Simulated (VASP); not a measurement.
# BaO (Fm-3m) in VASP: further runs

The runs below take BaO through single point, with HSE06.

Everything below comes from runs of VASP 6.6.1. Logs are shortened: lines on timing, memory, paths and dates and some standing lists are left out, and cuts for length are marked.

**1. The cell of the first run**

The structure is cubic, space group Fm-3m (No. 225). Conventional cell: a = 5.655 Å, b = 5.655 Å, c = 5.655 Å, α = 90.00°, β = 90.00°, γ = 90.00°. Ba (site symmetry m-3m) has 6 O at 2.83 Å within 3.7 Å. O (site symmetry m-3m) has 6 Ba at 2.83 Å within 3.7 Å.

**2. Single point, HSE06 (strain +2.0%)**

The input, POSCAR:

```
BaO
1.0
    0.0000000000      2.8273815352      2.8273815352
    2.8273815352      0.0000000000      2.8273815352
    2.8273815352      2.8273815352      0.0000000000
Ba O
1 1
Direct
    0.0000000000      0.0000000000      0.0000000000
    0.5000000000      0.5000000000      0.5000000000
```

The input, INCAR.step1:

```
SYSTEM = BaO
PREC = Accurate
ENCUT = 520
EDIFF = 1E-5
ISMEAR = 0
SIGMA = 0.01
LREAL = .FALSE.
LASPH = .TRUE.
NELM = 120
ALGO = Normal
ISIF = 2
LWAVE = .TRUE.
LCHARG = .FALSE.
GGA = PE
NBANDS = 15
GGA_COMPAT = .FALSE.
```

The input, INCAR.step2:

```
SYSTEM = BaO
PREC = Accurate
ENCUT = 520
EDIFF = 1E-6
ISMEAR = 0
SIGMA = 0.01
LREAL = .FALSE.
LASPH = .TRUE.
NELM = 120
ALGO = Normal
ISIF = 2
LWAVE = .FALSE.
LCHARG = .FALSE.
GGA = PE
LHFCALC = .TRUE.
HFSCREEN = 0.2079
PRECFOCK = Normal
ISTART = 1
NBANDS = 15
GGA_COMPAT = .FALSE.
```

The input, KPOINTS:

```
Automatic mesh
0
G
  6 6 6
  0 0 0
```

Potentials or basis: VASP PAW PBE potentials, release 64 (Ba_sv, O).

Command:

```
cat potpaw_PBE.64/Ba_sv/POTCAR potpaw_PBE.64/O/POTCAR > POTCAR
cp INCAR.step1 INCAR
mpirun -np 1 vasp_std > vasp.out
cp INCAR.step2 INCAR
mpirun -np 1 vasp_std > vasp.out
```

OUTCAR:

```text
SYSTEM = BaO
   PREC = Accurate
   ENCUT = 520
   EDIFF = 1E-6
   ISMEAR = 0
   LREAL = .FALSE.
   LASPH = .TRUE.
   NELM = 120
   ISIF = 2
   GGA = PE
   LHFCALC = .TRUE.
   HFSCREEN = 0.2079
   PRECFOCK = Normal
   ISTART = 1

 ion  position               nearest neighbor table
   1  0.000  0.000  0.000-   2 2.83   2 2.83   2 2.83   2 2.83   2 2.83   2 2.83
   2  0.500  0.500  0.500-   1 2.83   1 2.83   1 2.83   1 2.83   1 2.83   1 2.83

  LATTYP: Found a face centered cubic cell.
 ALAT       =     5.6547630704

  Lattice vectors:

 A1 = (   0.0000000000,   2.8273815352,   2.8273815352)
 A2 = (   2.8273815352,   0.0000000000,   2.8273815352)
 A3 = (   2.8273815352,   2.8273815352,   0.0000000000)

Analysis of symmetry for initial positions (statically):
=====================================================================
 Subroutine PRICEL returns:
 Original cell was already a primitive cell.

 Routine SETGRP: Setting up the symmetry group for a
 face centered cubic supercell.

 Subroutine GETGRP returns: Found 48 space group operations
 (whereof 48 operations were pure point group operations)
 out of a pool of 48 trial point group operations.

The static configuration has the point symmetry O_h .

Analysis of symmetry for dynamics (positions and initial velocities):
=====================================================================
 Subroutine PRICEL returns:
 Original cell was already a primitive cell.

 Routine SETGRP: Setting up the symmetry group for a
 face centered cubic supercell.

 Subroutine GETGRP returns: Found 48 space group operations
 (whereof 48 operations were pure point group operations)
 out of a pool of 48 trial point group operations.

The dynamic configuration has the point symmetry O_h .

 Subroutine INISYM returns: Found 48 space group operations
 (whereof 48 operations are pure point group operations),
 and found     1 'primitive' translations

----------------------------------------------------------------------------------------

                                     Primitive cell

  volume of cell :      45.2047

  direct lattice vectors                    reciprocal lattice vectors
     0.000000000  2.827381535  2.827381535    -0.176842069  0.176842069  0.176842069
     2.827381535  0.000000000  2.827381535     0.176842069 -0.176842069  0.176842069
     2.827381535  2.827381535  0.000000000     0.176842069  0.176842069 -0.176842069

  length of vectors
     3.998521313  3.998521313  3.998521313     0.306299448  0.306299448  0.306299448

  position of ions in fractional coordinates (direct lattice)
     0.000000000  0.000000000  0.000000000
     0.500000000  0.500000000  0.500000000

  ion indices of the primitive-cell ions
   primitive index   ion index
                 1           1
                 2           2

----------------------------------------------------------------------------------------

 KPOINTS: Automatic mesh

Automatic generation of k-mesh.
 Grid dimensions read from file:
 generate k-points for:    6    6    6

 Generating k-lattice:

  Cartesian coordinates                     Fractional coordinates (reciprocal lattice)
    -0.029473678  0.029473678  0.029473678     0.166666667  0.000000000  0.000000000
     0.029473678 -0.029473678  0.029473678     0.000000000  0.166666667  0.000000000
     0.029473678  0.029473678 -0.029473678     0.000000000  0.000000000  0.166666667

  Length of vectors
     0.051049908  0.051049908  0.051049908

  Shift w.r.t. Gamma in fractional coordinates (k-lattice)
     0.000000000  0.000000000  0.000000000

 Subroutine IBZKPT returns following result:
 ===========================================

 Found     16 irreducible k-points:

 Following reciprocal coordinates:
            Coordinates               Weight
  0.000000  0.000000  0.000000      1.000000
  0.166667  0.000000  0.000000      8.000000
  0.333333  0.000000  0.000000      8.000000
  0.500000  0.000000  0.000000      4.000000
  0.166667  0.166667  0.000000      6.000000
  0.333333  0.166667  0.000000     24.000000
[... 8 lines left out ...]
 -0.333333  0.333333  0.166667     24.000000
 -0.333333  0.500000  0.166667     12.000000
   k-points           NKPTS =     16   k-points in BZ     NKDIM =    216   number of bands    NBANDS=     15
   number of dos      NEDOS =    301   number of ions     NIONS =      2
   total plane-waves  NPLWV =  27000
   dimension x,y,z NGX =    30 NGY =   30 NGZ =   30
   dimension x,y,z NGXF=    60 NGYF=   60 NGZF=   60
   ions per type =               1   1
   NGX,Y,Z   is equivalent  to a cutoff of  12.47, 12.47, 12.47 a.u.
   NGXF,Y,Z  is equivalent  to a cutoff of  24.95, 24.95, 24.95 a.u.
 SYSTEM =  BaO
   PREC   = accura    normal or accurate (medium, high low for compatibility)
   ISTART =      1    job   : 0-new  1-cont  2-samecut
   ICHARG =      0    charge: 1-file 2-atom 10-const
   ISPIN  =      1    spin polarized calculation?
   LNONCOLLINEAR =      F non collinear calculations
   LSORBIT =      F    spin-orbit coupling
   LASPH  =      T    aspherical Exc in radial PAW
   ENCUT  =  520.0 eV  38.22 Ry    6.18 a.u.   7.43  7.43  7.43*2*pi/ulx,y,z
   NELM   =    120;   NELMIN=  2; NELMDL=  0     # of ELM steps
   EDIFF  = 0.1E-05   stopping-criterion for ELM
   LREAL  =      F    real-space projection
   EDIFFG = 0.1E-04   stopping-criterion for IOM
   NSW    =      0    number of steps for IOM
   IBRION =     -1    ionic relax: 0-MD 1-quasi-New 2-CG
   NFREE  =      0    steps in history (QN), initial steepest desc. (CG)
   ISIF   =      2    stress and relaxation
   ISYM   =      3    0-nonsym 1-usesym 2-fastsym
   POTIM  = 0.5000    time-step for ionic-motion
   TEBEG  =    0.0;   TEEND  =   0.0 temperature during run
   PSTRESS=    0.0 pullay stress
   NELECT =      16.0000    total number of electrons
   NUPDOWN=      -1.0000    fix difference up-down
   EMIN   =  10.00;   EMAX   =-10.00  energy-range for DOS
   EFERMI =   0.00;   METHOD = LEGACY
   ISMEAR =     0;   SIGMA  =   0.01  broadening in eV -4-tet -1-fermi 0-gaus
   EFERMI_NEDOS =   21; number of points for ismear=-14 and -15
   IALGO  =     38    algorithm
   IMIX   =      1    mixing-type and parameters
     AMIX     =   0.40;   BMIX     =  1.00
     AMIX_MAG =   1.60;   BMIX_MAG =  1.00
  volume/ion in A,a.u.               =      22.60       152.53
  Fermi-wavevector in a.u.,A,eV,Ry     =   1.158032  2.188362 18.245919  1.341037
  Thomas-Fermi vector in A             =   2.294638
   LORBIT       =      0    0 simple, 1 ext, 2 COOP (PROOUT), +10 PAW based schemes
   GGA     = PE    functional components
   LHFCALC =     T    Hartree Fock is set to
   PRECFOCK=normal    Normal, Fast or Accurate (Low or Medium for compatibility)
   ENCUT4O =  -1.0   cutoff for four orbital integrals eV
   NKREDX  =     1    reduce k-point grid by
   NKREDY  =     1    reduce k-point grid by
   NKREDZ  =     1    reduce k-point grid by
   AEXX    =    0.2500 exact exchange contribution
   HFSCREEN=    0.2079 screening length (either q_TF or 0.3 A-1)
   HFSCREENC=   0.2079 screening length for correlation (either q_TF or 0.3 A-1)
   ENCUTFOCK=  -1.0 apply spherical cutoff to Coloumb kernel
   IVDW    =     0    specifies the selected vdW correction
   LEPSILON=     F    determine dielectric tensor
   LRPA    =     F    only Hartree local field effects (RPA)
 non-spin polarized calculation
 Gauss-broadening in eV      SIGMA  =   0.01
  energy-cutoff  :      520.00
  volume of cell :       45.20
 maximum number of plane-waves:      1243
 NGX is ok and might be reduce to    30

 number of electron      16.0000006 magnetization

 Free energy of the ion-electron system (eV)
  ---------------------------------------------------
  ext. energy  EPLUGINS =         0.00000000
  ---------------------------------------------------
  free energy    TOTEN  =       -13.84364246 eV

  energy without entropy =      -13.84364246  energy(sigma->0) =      -13.84364246

 E-fermi :   0.5624     XC(G=0):  -7.7303

 val. band max:        0.5161689017   @ k =   0.5000   0.5000   0.0000
 cond. band min:       3.9534158775   @ k =   0.5000   0.5000   0.0000
 fundamental gap:      3.4372469758
 Fermi energy:         0.5623582878

 k-point     1 :       0.0000    0.0000    0.0000
  band No.  band energies     occupation
      1     -26.9053      2.00000
      2     -15.8090      2.00000
      3     -10.4365      2.00000
      4     -10.4365      2.00000
      5     -10.4365      2.00000
      6       0.2916      2.00000
      7       0.2916      2.00000
      8       0.2916      2.00000
      9       5.1146      0.00000
     10       6.6403      0.00000
     11       6.6403      0.00000
     12       6.6403      0.00000
     13       8.8287      0.00000
     14       8.8287      0.00000
     15      11.8266      0.00000

 k-point     2 :       0.1667    0.0000    0.0000
  band No.  band energies     occupation
      1     -26.8519      2.00000
      2     -15.9478      2.00000
      3     -10.5035      2.00000
      4     -10.4622      2.00000
      5     -10.4622      2.00000
      6      -0.2176      2.00000
      7      -0.0146      2.00000
      8      -0.0146      2.00000
      9       6.1147      0.00000
     10       6.5130      0.00000
     11       7.1353      0.00000
     12       7.1353      0.00000
     13       9.4871      0.00000
     14       9.4871      0.00000
     15      13.3844      0.00000
[... 221 lines left out ...]
      3     -11.1976      2.00000
      4     -11.1882      2.00000
      5     -10.5341      2.00000
      6      -0.7616      2.00000
      7       0.0219      2.00000
      8       0.0592      2.00000
      9       6.6363      0.00000
     10       6.8805      0.00000
     11       9.0974      0.00000
     12      10.4166      0.00000
     13      11.7635      0.00000
     14      13.5095      0.00000
     15      14.1830      0.00000

 k-point    16 :      -0.3333    0.5000    0.1667
  band No.  band energies     occupation
      1     -26.6248      2.00000
      2     -16.0559      2.00000
      3     -11.5776      2.00000
      4     -11.1748      2.00000
      5     -10.6303      2.00000
      6      -0.4132      2.00000
      7       0.3476      2.00000
      8       0.4182      2.00000
      9       5.2024      0.00000
     10       8.0565      0.00000
     11       8.4305      0.00000
     12      11.3749      0.00000
     13      11.5743      0.00000
     14      13.6924      0.00000
     15      14.0136      0.00000

------------------------ aborting loop because EDIFF is reached ----------------------------------------

  FORCE on cell =-STRESS in cart. coord.  units (eV):
  Direction    XX          YY          ZZ          XY          YZ          ZX
  --------------------------------------------------------------------------------------
  -------------------------------------------------------------------------------------
  Total       -0.8573080     -0.8573080     -0.8573080      0.0000000      0.0000000      0.0000000
  in kB      -30.3853475    -30.3853475    -30.3853475      0.0000000      0.0000000      0.0000000
  external PRESSURE =     -30.3853475 kB  Pullay stress =       0.0000000 kB

 VOLUME and BASIS-vectors are now :
 -----------------------------------------------------------------------------
  energy-cutoff  :      520.00
  volume of cell :       45.20
      direct lattice vectors                 reciprocal lattice vectors
     0.000000000  2.827381535  2.827381535    -0.176842069  0.176842069  0.176842069
     2.827381535  0.000000000  2.827381535     0.176842069 -0.176842069  0.176842069
     2.827381535  2.827381535  0.000000000     0.176842069  0.176842069 -0.176842069

 POSITION                                       TOTAL-FORCE (eV/Angst)
 -----------------------------------------------------------------------------------
      0.00000      0.00000      0.00000         0.000000      0.000000      0.000000
      2.82738      2.82738      2.82738         0.000000     -0.000000     -0.000000
 -----------------------------------------------------------------------------------
    total drift:                               -0.000000     -0.000000     -0.000000

  FREE ENERGIE OF THE ION-ELECTRON SYSTEM (eV)
  ---------------------------------------------------
  free  energy   TOTEN  =       -13.8436424562 eV

  energy  without entropy=      -13.8436424562  energy(sigma->0) =      -13.84364246
```

Run time: 62 min. Hardware: 1 thread of Oxide Virtual Turin-like, shared host; peak memory 0.26 GiB.

What came out:

```
Free energy            : -13.8436 eV
Pressure               : -3.0 GPa
Band gap on the k mesh : 3.44 eV
```

Caveat: the cell differs from its parent crystal (strain +2.0%); the cell stands under tension; the PAW data sets were made with another functional, which shifts forces and pressure a little; spin-orbit coupling is left out, which moves the levels of the heavy elements.

**3. Single point, HSE06 (strain +4.0%)**

The input, POSCAR:

```
BaO
1.0
    0.0000000000      2.8828203888      2.8828203888
    2.8828203888      0.0000000000      2.8828203888
    2.8828203888      2.8828203888      0.0000000000
Ba O
1 1
Direct
    0.0000000000      0.0000000000      0.0000000000
    0.5000000000      0.5000000000      0.5000000000
```

The input, INCAR.step1:

```
PREC = Accurate ; ENCUT = 520
EDIFF = 1E-5 ; ISMEAR = 0
SIGMA = 0.01 ; LREAL = F
LASPH = T ; NELM = 120
ALGO = Normal ; ISIF = 2
LWAVE = T ; LCHARG = F
GGA = PE ; NBANDS = 15
GGA_COMPAT = F
```

The input, INCAR.step2:

```
PREC = Accurate ; ENCUT = 520
EDIFF = 1E-6 ; ISMEAR = 0
SIGMA = 0.01 ; LREAL = F
LASPH = T ; NELM = 120
ALGO = Normal ; ISIF = 2
LWAVE = F ; LCHARG = F
GGA = PE ; LHFCALC = T
HFSCREEN = 0.2079 ; PRECFOCK = Normal
ISTART = 1 ; NBANDS = 15
GGA_COMPAT = F
```

The input, KPOINTS:

```
regular mesh
0
Gamma
  6 6 6
```

Potentials or basis: VASP PAW PBE potentials, release 64 (Ba_sv, O).

Command:

```
cat potpaw_PBE.64/Ba_sv/POTCAR potpaw_PBE.64/O/POTCAR > POTCAR
cp INCAR.step1 INCAR
mpirun -np 1 vasp_std > vasp.out
cp INCAR.step2 INCAR
mpirun -np 1 vasp_std > vasp.out
```

Wall time 63 min (1 thread of Oxide Virtual Turin-like, shared host); peak memory 0.26 GiB.

The run converged. Its results:

```
Free energy            : -13.7661 eV
Pressure               : -6.1 GPa
Band gap on the k mesh : 3.57 eV
```

Levels at points of the mesh, in eV from the valence-band top:
| k point | band 5 | band 6 | band 7 | band 8 | band 9 | band 10 | band 11 | band 12 |
| --- | --- | --- | --- | --- | --- | --- | --- | --- |
| (0.00, 0.00, 0.00) | -11.10 | -0.09 | -0.09 | -0.09 | 4.34 | 6.11 | 6.11 | 6.11 |
| (0.50, 0.00, 0.00) | -11.19 | -1.62 | -1.06 | -1.06 | 6.18 | 8.34 | 8.34 | 8.87 |
| (0.50, 0.50, 0.00) | -11.54 | -0.01 | -0.01 | 0.00 | 3.57 | 6.97 | 9.92 | 10.17 |

Caveat: the cell differs from its parent crystal (strain +4.0%); the cell stands under tension; the PAW data sets were made with another functional, which shifts forces and pressure a little; spin-orbit coupling is left out, which moves the levels of the heavy elements. A k mesh can miss the band edges.
